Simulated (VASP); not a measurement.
Wanted: the native input for a VASP 6.6.1 run.

```yaml
Task: single point
Functional: PBEsol
Dispersion: D4
Potentials_or_basis: VASP PAW PBE potentials, release 64 (C)
Cutoff: 520 eV
k_mesh: 15 × 15 × 1
Occupations: gaussian, width 0.04 eV
Spin: no spin polarisation
Dipole_correction: yes
Further_INCAR_settings: ALGO = Normal; EDIFF = 1e-06; NBANDS = 11; NELMDL = -8
```

The structure of C lies in POSCAR:

```
C
1.0
    2.4568680386      0.0000000000      0.0000000000
   -1.2284340193      2.1277101352      0.0000000000
    0.0000000000      0.0000000000     23.0206405349
C
2
Direct
    0.0000000000      1.0000000000      0.7014326282
    0.6666666667      0.3333333333      0.7014969290
```

One way to write it, as run:

INCAR

```
SYSTEM = C
ALGO     = Normal         ! electronic algorithm
DIPOL    = 0.5 0.5 0.701
EDIFF    = 1E-6           ! SCF threshold, eV
ENCUT    = 520            ! plane-wave cutoff, eV
GGA      = PS             ! functional
GGA_COMPAT= .FALSE.      
IDIPOL   = 3            
ISIF     = 2              ! what is computed and relaxed
ISMEAR   = 0              ! smearing method
IVDW     = 13             ! dispersion correction
LASPH    = .TRUE.         ! aspherical terms in the spheres
LCHARG   = .FALSE.        ! write CHGCAR
LDIPOL   = .TRUE.       
LREAL    = .FALSE.        ! projectors in reciprocal space
LWAVE    = .FALSE.        ! write WAVECAR
NBANDS   = 11             ! bands
NELM     = 120            ! most SCF steps
NELMDL   = -8           
PREC     = Accurate       ! precision mode
SIGMA    = 0.04           ! smearing width, eV
```

KPOINTS

```
k-points
0
G
  15 15 1
  0 0 0
```

Potentials or basis: VASP PAW PBE potentials, release 64 (C).

Run with:

```bash
$ cat potpaw_PBE.64/C/POTCAR > POTCAR
$ mpirun -np 1 vasp_std > vasp.out
```

Results of the run:

* Largest force: 0.025 eV/Å
* Band gap on the k mesh: zero (filled and empty bands touch)
* Dispersion energy per atom: -0.049 eV

Caveat: the PAW data sets were made with another functional, which shifts forces and pressure a little.

It took 90 s on 1 thread of Intel Xeon 8481C, with other jobs on the host, peak memory 0.22 GiB.
